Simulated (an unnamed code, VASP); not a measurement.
## MgS: VASP beside the unnamed code

```
Mg S
1.0
     0.00000    2.47157    2.66669
     2.47157    0.00000    2.66669
     2.47157    2.47157    0.00000
Mg S
1 1
Direct
  0.00000 0.00000 0.00000
  0.50000 0.50000 0.50000
```

Change from the starting cell: strain -0.050 along x and y, +0.025 along z, atoms carried along.

Alike in both runs: task single point; functional PBE; k mesh 8 × 8 × 8; occupations gaussian, width 0.05 eV; no spin polarisation.

|  | VASP | unnamed code |
| --- | --- | --- |
| version | VASP 6.6.1 | unnamed code |
| potentials or method | VASP PAW PBE potentials, release 64 (Mg, S) | scalar-relativistic, plane waves, PAW |
| plane-wave cutoff (eV) | 600 | 420 |
| valence electrons in the cell | 8 | 16 |

The unnamed code gave:

```
gap on the k mesh at the Fermi level (eV)                     : 2.68
least direct gap on the mesh (eV)                             : 4.18
pressure (GPa)                                                : 9.4
traceless stress, the component that is largest in VASP (GPa) : -7.38
```

Q: What did VASP give for the same quantities?

A: gap on the k mesh at the Fermi level (eV): 2.67; least direct gap on the mesh (eV): 4.17; pressure (GPa): 9.1; traceless stress, the component that is largest in VASP (GPa): -7.37.

The functional is the same, so the differences come from potentials, cutoffs and numerics. VASP's potentials hold 8 valence electrons a cell and the unnamed code's 16, so a difference there can come from the potentials and not from the codes.

Time and hardware:

- unnamed code: 0.81 s of wall time on 1 thread of a virtual AMD Turin (Zen 5), started by `dft run input.yaml --threads 1 --pin off --max-ram 2560MiB --backend cpu --events-out ev --progress --plain --runs-dir out`.

Each run was timed once on a shared host, so it is rough. A run may also have computed things that aren't shown. The unnamed code was a development build.
